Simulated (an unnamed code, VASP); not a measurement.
Ag in VASP and in the unnamed code

```
Ag
1.0
     1.47305    0.85046    7.20465
    -1.47305    0.85046    7.20465
     0.00000   -1.70093    7.20465
Ag
3
Direct
  0.22228 0.22228 0.22228
  0.77772 0.77772 0.77772
  0.00000 0.00000 0.00000
```

Alike in both runs: task relaxation of cell and atoms; functional PBEsol; k mesh 10 × 10 × 10; occupations fermi-dirac, width 0.05 eV; no spin polarisation.

```csv
,VASP,unnamed code
version,VASP 6.6.1,unnamed code
potentials or method,"VASP PAW PBE potentials, release 64 (Ag)",unnamed-code PAW
plane-wave cutoff (eV),600,420
valence electrons in the cell,33,57
```

The unnamed code gave:

| Property | Result |
| --- | --- |
| gap on the k mesh at the Fermi level, each at its own relaxed structure (eV) | none |
| relaxed volume (Å³/atom) | 16.71 |
| relaxed length of the cell vector where the two differ most in proportion (Å) | 7.185 |

**Question.** Estimate VASP's values.

**Answer.** gap on the k mesh at the Fermi level, each at its own relaxed structure (eV): none; relaxed volume (Å³/atom): 16.69; relaxed length of the cell vector where the two differ most in proportion (Å): 7.183.

VASP's potentials were made for PBE, not for PBEsol. A gap of «none» marks a metal or a gap that the smearing closes. VASP's potentials hold 33 valence electrons a cell and the unnamed code's 57, so a difference there can come from the potentials and not from the codes.

Noted on the unnamed code's run: the plane-wave basis is chosen anew once the cell has moved, so the energies of steps on either side of that aren't comparable.

Time and hardware:

- unnamed code: 31 s of wall time on 2 threads of an Arm Neoverse V2, started by `dft run input.yaml --threads 2 --pin off --max-ram 5632MiB --backend cpu --events-out ev --progress --plain --runs-dir out`.

Each time is that of a single run on a host shared with other jobs, which can slow it. The unnamed code's time covers its whole relaxation, of 7 steps. The unnamed code was a development build. These times show the scale of the cost.
